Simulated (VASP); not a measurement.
# Yb (P6_3/mmc) in VASP: notebook

Yb is run at these levels: PBE; tasks: relaxation of cell and atoms, single point.

Program: VASP 6.6.1. These are calculated values, not measurements. Logs are shortened: lines on timing, memory, paths and dates and some standing lists are left out, and cuts for length are marked.

## 1. The cell of the first run

The structure is hexagonal, space group P6_3/mmc (No. 194). Conventional cell: a = 2.943 Å, b = 2.943 Å, c = 4.696 Å, α = 90.00°, β = 90.00°, γ = 120.00°. Yb (site symmetry -6m2) has 12 Yb at 2.90 to 2.94 Å within 3.8 Å.

This isn't the form of Yb at room conditions, which is fcc.

## 2. Relaxation of cell and atoms, PBE, target pressure 46 GPa, at which the enthalpy is minimised

File INCAR:

```
SYSTEM = Yb
  ALGO = All
  EDIFF = 1E-7
  EDIFFG = -0.005
  ENCUT = 690
  GGA = PE
  GGA_COMPAT = .FALSE.
  IBRION = 2
  ISEARCH = 1
  ISIF = 3
  ISMEAR = -1
  KPAR = 4
  LASPH = .TRUE.
  LCHARG = .FALSE.
  LMAXMIX = 6
  LREAL = .FALSE.
  LWAVE = .FALSE.
  NELM = 300
  NELMIN = 4
  NSW = 32
  PREC = Accurate
  PSTRESS = 460.0
  SIGMA = 0.08
```

File KPOINTS:

```
k-points
0
G
  15 15 8
  0 0 0
```

File POSCAR:

```
Yb
1.0
    2.9434285464      0.0000000000      0.0000000000
   -1.4717142732      2.5490838954      0.0000000000
    0.0000000000      0.0000000000      4.6955033568
Yb
2
Direct
    0.3333333333      0.6666666667      0.2500000000
    0.6666666667      0.3333333333      0.7500000000
```

Potentials or basis: VASP PAW PBE potentials, release 64 (Yb).

Launch:

```
$ cat potpaw_PBE.64/Yb/POTCAR > POTCAR
$ mpirun -np 4 vasp_std > vasp.out
```

OUTCAR:

```text
SYSTEM = Yb
   EDIFF = 1E-7
   EDIFFG = -0.005
   ENCUT = 690
   GGA = PE
   IBRION = 2
   ISIF = 3
   ISMEAR = -1
   LASPH = .TRUE.
   LREAL = .FALSE.
   NELM = 300
   NELMIN = 4
   NSW = 32
   PREC = Accurate
   PSTRESS = 460.0

 ion  position               nearest neighbor table
   1  0.333  0.667  0.250-   2 2.90   2 2.90   2 2.90   2 2.90   2 2.90   2 2.90
   2  0.667  0.333  0.750-   1 2.90   1 2.90   1 2.90   1 2.90   1 2.90   1 2.90

  LATTYP: Found a hexagonal cell.
 ALAT       =     2.9434285464
 C/A-ratio  =     1.5952496494

  Lattice vectors:

 A1 = (   2.9434285464,   0.0000000000,   0.0000000000)
 A2 = (  -1.4717142732,   2.5490838954,   0.0000000000)
 A3 = (   0.0000000000,   0.0000000000,   4.6955033568)

Analysis of symmetry for initial positions (statically):
=====================================================================
 Subroutine PRICEL returns:
 Original cell was already a primitive cell.

 Routine SETGRP: Setting up the symmetry group for a
 hexagonal supercell.

 Subroutine GETGRP returns: Found 24 space group operations
 (whereof 12 operations were pure point group operations)
 out of a pool of 24 trial point group operations.

The static configuration has the point symmetry D_3d.
 The point group associated with its full space group is D_6h.

Analysis of symmetry for dynamics (positions and initial velocities):
=====================================================================
 Subroutine PRICEL returns:
 Original cell was already a primitive cell.

 Routine SETGRP: Setting up the symmetry group for a
 hexagonal supercell.

 Subroutine GETGRP returns: Found 24 space group operations
 (whereof 12 operations were pure point group operations)
 out of a pool of 24 trial point group operations.

The dynamic configuration has the point symmetry D_3d.
 The point group associated with its full space group is D_6h.

 Subroutine INISYM returns: Found 24 space group operations
 (whereof 12 operations are pure point group operations),
 and found     1 'primitive' translations

----------------------------------------------------------------------------------------

                                     Primitive cell

  volume of cell :      35.2306

  direct lattice vectors                    reciprocal lattice vectors
     2.943428546  0.000000000  0.000000000     0.339739859  0.196148899  0.000000000
    -1.471714273  2.549083895  0.000000000     0.000000000  0.392297798  0.000000000
     0.000000000  0.000000000  4.695503357     0.000000000  0.000000000  0.212969713

  length of vectors
     2.943428546  2.943428546  4.695503357     0.392297798  0.392297798  0.212969713

  position of ions in fractional coordinates (direct lattice)
     0.333333333  0.666666667  0.250000000
     0.666666667  0.333333333  0.750000000

  ion indices of the primitive-cell ions
   primitive index   ion index
                 1           1
                 2           2

----------------------------------------------------------------------------------------

 KPOINTS: k-points

Automatic generation of k-mesh.
 Grid dimensions read from file:
 generate k-points for:   15   15    8

 Generating k-lattice:

  Cartesian coordinates                     Fractional coordinates (reciprocal lattice)
     0.022649324  0.013076593  0.000000000     0.066666667  0.000000000  0.000000000
     0.000000000  0.026153187  0.000000000     0.000000000  0.066666667  0.000000000
     0.000000000  0.000000000  0.026621214     0.000000000  0.000000000  0.125000000

  Length of vectors
     0.026153187  0.026153187  0.026621214

  Shift w.r.t. Gamma in fractional coordinates (k-lattice)
     0.000000000  0.000000000  0.000000000

 Subroutine IBZKPT returns following result:
 ===========================================

 Found    135 irreducible k-points:

 Following reciprocal coordinates:
            Coordinates               Weight
  0.000000  0.000000  0.000000      1.000000
  0.066667  0.000000  0.000000      6.000000
  0.133333  0.000000  0.000000      6.000000
  0.200000  0.000000  0.000000      6.000000
  0.266667  0.000000  0.000000      6.000000
  0.333333  0.000000  0.000000      6.000000
[... 16 lines left out ...]
  0.333333  0.200000  0.000000     12.000000
  0.400000  0.200000  0.000000      6.000000
 [... further k-points ...]
   k-points           NKPTS =    135   k-points in BZ     NKDIM =    135   number of bands    NBANDS=     28
   number of dos      NEDOS =    301   number of ions     NIONS =      2
   total plane-waves  NPLWV =  31360
   dimension x,y,z NGX =    28 NGY =   28 NGZ =   40
   dimension x,y,z NGXF=    56 NGYF=   56 NGZF=   80
   ions per type =               2
   NGX,Y,Z   is equivalent  to a cutoff of  15.81, 15.81, 14.16 a.u.
   NGXF,Y,Z  is equivalent  to a cutoff of  31.63, 31.63, 28.32 a.u.
 SYSTEM =  Yb
   PREC   = accura    normal or accurate (medium, high low for compatibility)
   ISTART =      0    job   : 0-new  1-cont  2-samecut
   ICHARG =      2    charge: 1-file 2-atom 10-const
   ISPIN  =      1    spin polarized calculation?
   LNONCOLLINEAR =      F non collinear calculations
   LSORBIT =      F    spin-orbit coupling
   LASPH  =      T    aspherical Exc in radial PAW
   ENCUT  =  690.0 eV  50.71 Ry    7.12 a.u.   6.30  6.30 10.06*2*pi/ulx,y,z
   NELM   =    300;   NELMIN=  4; NELMDL= -5     # of ELM steps
   EDIFF  = 0.1E-06   stopping-criterion for ELM
   LREAL  =      F    real-space projection
   EDIFFG = -.5E-02   stopping-criterion for IOM
   NSW    =     32    number of steps for IOM
   IBRION =      2    ionic relax: 0-MD 1-quasi-New 2-CG
   NFREE  =      1    steps in history (QN), initial steepest desc. (CG)
   ISIF   =      3    stress and relaxation
   ISYM   =      2    0-nonsym 1-usesym 2-fastsym
   POTIM  = 0.5000    time-step for ionic-motion
   TEBEG  =    0.0;   TEEND  =   0.0 temperature during run
   PSTRESS=  460.0 pullay stress
   NELECT =      48.0000    total number of electrons
   NUPDOWN=      -1.0000    fix difference up-down
   EMIN   =  10.00;   EMAX   =-10.00  energy-range for DOS
   EFERMI =   0.00;   METHOD = LEGACY
   ISMEAR =    -1;   SIGMA  =   0.08  broadening in eV -4-tet -1-fermi 0-gaus
   EFERMI_NEDOS =   21; number of points for ismear=-14 and -15
   IALGO  =     58    algorithm
   IMIX   =      4    mixing-type and parameters
     AMIX     =   0.40;   BMIX     =  1.00
     AMIX_MAG =   1.60;   BMIX_MAG =  1.00
  volume/ion in A,a.u.               =      17.62       118.87
  Fermi-wavevector in a.u.,A,eV,Ry     =   1.814883  3.429632 44.814877  3.293801
  Thomas-Fermi vector in A             =   2.872620
   LORBIT       =      0    0 simple, 1 ext, 2 COOP (PROOUT), +10 PAW based schemes
   GGA     = PE    functional components
   LHFCALC =     F    Hartree Fock is set to
   AEXX    =    0.0000 exact exchange contribution
   IVDW    =     0    specifies the selected vdW correction
   LEPSILON=     F    determine dielectric tensor
   LRPA    =     F    only Hartree local field effects (RPA)
 conjugate gradient relaxation of ions
 non-spin polarized calculation
  energy-cutoff  :      690.00
  volume of cell :       35.23
 maximum number of plane-waves:      1466
 NGX is ok and might be reduce to    28

--------------------------------------- Ionic step        1  -------------------------------------------

 number of electron      48.0000001 magnetization

 Free energy of the ion-electron system (eV)
  ---------------------------------------------------
  ext. energy  EPLUGINS =         0.00000000
  ---------------------------------------------------
  free energy    TOTEN  =        -4.23529295 eV

  energy without entropy =       -4.18759058  energy(sigma->0) =       -4.21144176

------------------------ aborting loop because EDIFF is reached ----------------------------------------

  FORCE on cell =-STRESS in cart. coord.  units (eV):
  Direction    XX          YY          ZZ          XY          YZ          ZX
  --------------------------------------------------------------------------------------
  -------------------------------------------------------------------------------------
  Total       10.2045738     10.2045738     10.2229772      0.0000000      0.0000000      0.0000000
  in kB      464.0723283    464.0723283    464.9092543      0.0000000      0.0000000      0.0000000
  external PRESSURE =       4.3513036 kB  Pullay stress =     460.0000000 kB
[... 175 lines left out ...]
  enthalpy is  TOTEN    =         5.8795866708 eV   P V=       10.1448880381

--------------------------------------- Ionic step        6  -------------------------------------------

 number of electron      48.0000003 magnetization

 Free energy of the ion-electron system (eV)
  ---------------------------------------------------
  ext. energy  EPLUGINS =         0.00000000
  ---------------------------------------------------
  free energy    TOTEN  =        -4.26584077 eV

  energy without entropy =       -4.21784464  energy(sigma->0) =       -4.24184270

 E-fermi :   4.3236     XC(G=0): -13.1734

 val. band max:        4.3182515656   @ k =   0.3333   0.0667   0.1250
 cond. band min:       4.3420449281   @ k =   0.2000   0.1333   0.0000
 fundamental gap:      0.0237933625
 Fermi energy:         4.3236267232

 k-point     1 :       0.0000    0.0000    0.0000
  band No.  band energies     occupation
      1     -47.3308      2.00000
      2     -46.9663      2.00000
      3     -21.0492      2.00000
      4     -18.6617      2.00000
      5     -18.6617      2.00000
      6     -18.2874      2.00000
[... 733 lines left out ...]
     27       6.9259      0.00000
     28       7.6920      0.00000

 [... further k-points ...]
[... 5 lines left out ...]
  --------------------------------------------------------------------------------------
  -------------------------------------------------------------------------------------
  Total       10.1400627     10.1400627     10.1360675     -0.0000000     -0.0000000      0.0000000
  in kB      459.7569566    459.7569566    459.5758103     -0.0000000     -0.0000000      0.0000000
  external PRESSURE =      -0.3034255 kB  Pullay stress =     460.0000000 kB
[... 17 lines left out ...]
  FREE ENERGIE OF THE ION-ELECTRON SYSTEM (eV)
  ---------------------------------------------------
  free  energy   TOTEN  =        -4.2658407737 eV

  energy  without entropy=       -4.2178493632  energy(sigma->0) =       -4.24184507

  enthalpy is  TOTEN    =         5.8795823587 eV   P V=       10.1454231324

 reached required accuracy - stopping structural energy minimisation
```

Wall time 16 min (4 MPI ranks of Intel Xeon Platinum 8375C at 2.90GHz (Ice Lake), shared host); peak memory 0.5 GiB.

Results:

| Property | Result |
| --- | --- |
| Free energy | -4.2658 eV |
| Relaxed volume | 17.67 Å³/atom |
| Relaxed cell | a = 2.946 Å, b = 2.946 Å, c = 4.702 Å, α = 90.00°, β = 90.00°, γ = 120.00° |
| Space group after relaxing (to 0.1 Å) | P6_3/mmc (No. 194) |
| Energy change on relaxing (the run minimises the enthalpy) | -15.3 meV/atom |
| Ionic steps | 6 |
| Pressure after relaxing | 46.0 GPa |
| Band gap on the k mesh | zero (bands 24 and 25 overlap by 0.91 eV) |

The path:
| step | energy change (eV) | largest force (eV/Å) | pressure (GPa) | volume (Å³) |
| --- | --- | --- | --- | --- |
| 1 | 0.0000 | 0.0000 | 46.44 | 35.23 |
| 2 | -0.0701 | 0.0000 | 45.46 | 35.48 |
| 3 | -0.0285 | 0.0000 | 46.03 | 35.33 |
| 4 | -0.0309 | 0.0000 | 45.98 | 35.34 |
| 5 | -0.0300 | 0.0000 | 46.03 | 35.33 |
| 6 | -0.0305 | 0.0000 | 45.97 | 35.34 |

Final structure:
```cif
data_structure
_symmetry_space_group_name_H-M 'P 1'
_symmetry_Int_Tables_number 1
_cell_length_a 2.9458
_cell_length_b 2.9458
_cell_length_c 4.7021
_cell_angle_alpha 90.000
_cell_angle_beta 90.000
_cell_angle_gamma 120.000
_cell_volume 35.34
loop_
_atom_site_label
_atom_site_type_symbol
_atom_site_fract_x
_atom_site_fract_y
_atom_site_fract_z
_atom_site_occupancy
Yb1 Yb 0.33333 0.66667 0.25000 1
Yb2 Yb 0.66667 0.33333 0.75000 1
```

Levels at points of the mesh, in eV from the Fermi level:
```csv
k point,band 22,band 23,band 24,band 25,band 26,band 27
"(0.00, 0.00, 0.00)",-0.60,-0.49,-0.48,3.37,3.38,3.79
"(0.00, 0.00, 0.50)",-0.55,-0.48,-0.48,2.47,2.47,3.23
```

Caveat: the cell is relaxed towards a set pressure, so the run minimises the enthalpy, not the energy; spin-orbit coupling is left out, which moves the levels of the heavy elements. Spin polarisation is off, so any magnetic state and its effect on volume and gap are missing.

## 3. Single point, PBE

File INCAR:

```
PREC = Accurate
ENCUT = 690
EDIFF = 1E-6
ISMEAR = -1
SIGMA = 0.08
LREAL = F
LASPH = T
NELM = 300
ALGO = All
ISIF = 2
LWAVE = F
LCHARG = F
GGA = PE
NBANDS = 56
GGA_COMPAT = F
LMAXMIX = 6
ISEARCH = 1
KPAR = 4
```

File KPOINTS:

```
regular mesh
0
Gamma
  12 12 4
```

File POSCAR:

```
Yb
1.0
    2.9198492933      0.0000000000      0.0000000000
   -1.4599246467      2.5286636632      0.0000000000
    0.0000000000      0.0000000000      9.5167528551
Yb
4
Direct
    0.0000000000      0.0000000000      0.0000000000
    0.0000000000      0.0000000000      0.5000000000
    0.3333333333      0.6666666667      0.2500000000
    0.6666666667      0.3333333333      0.7500000000
```

Potentials or basis: VASP PAW PBE potentials, release 64 (Yb).

Launch:

```
$ cat potpaw_PBE.64/Yb/POTCAR > POTCAR
$ mpirun -np 4 vasp_std > vasp.out
```

It took 10 min on 4 MPI ranks of Intel Xeon Platinum 8375C at 2.90GHz (Ice Lake), shared host; peak memory 0.72 GiB.

The run converged. Its results:

| Quantity | Value |
| --- | --- |
| Free energy | -8.3756 eV |
| Pressure | 46.6 GPa |
| Band gap on the k mesh | zero (bands 48 and 49 overlap by 0.95 eV) |

Levels at points of the mesh, in eV from the Fermi level:
```csv
k point,band 46,band 47,band 48,band 49,band 50,band 51
"(0.00, 0.00, 0.00)",-0.48,-0.46,-0.46,2.37,2.39,3.14
"(0.50, 0.00, 0.00)",-0.53,-0.47,-0.38,-0.03,0.28,0.60
"(0.00, 0.00, 0.50)",-0.48,-0.46,-0.46,3.01,3.08,3.33
"(0.50, 0.00, 0.50)",-0.53,-0.53,-0.53,-0.39,-0.39,2.10
```

Caveat: the cell stands under pressure; spin-orbit coupling is left out, which moves the levels of the heavy elements. Spin polarisation is off, so any magnetic state and its effect on volume and gap are missing.

The gap in the log of VASP goes by the Fermi energy; the results here count the filled bands.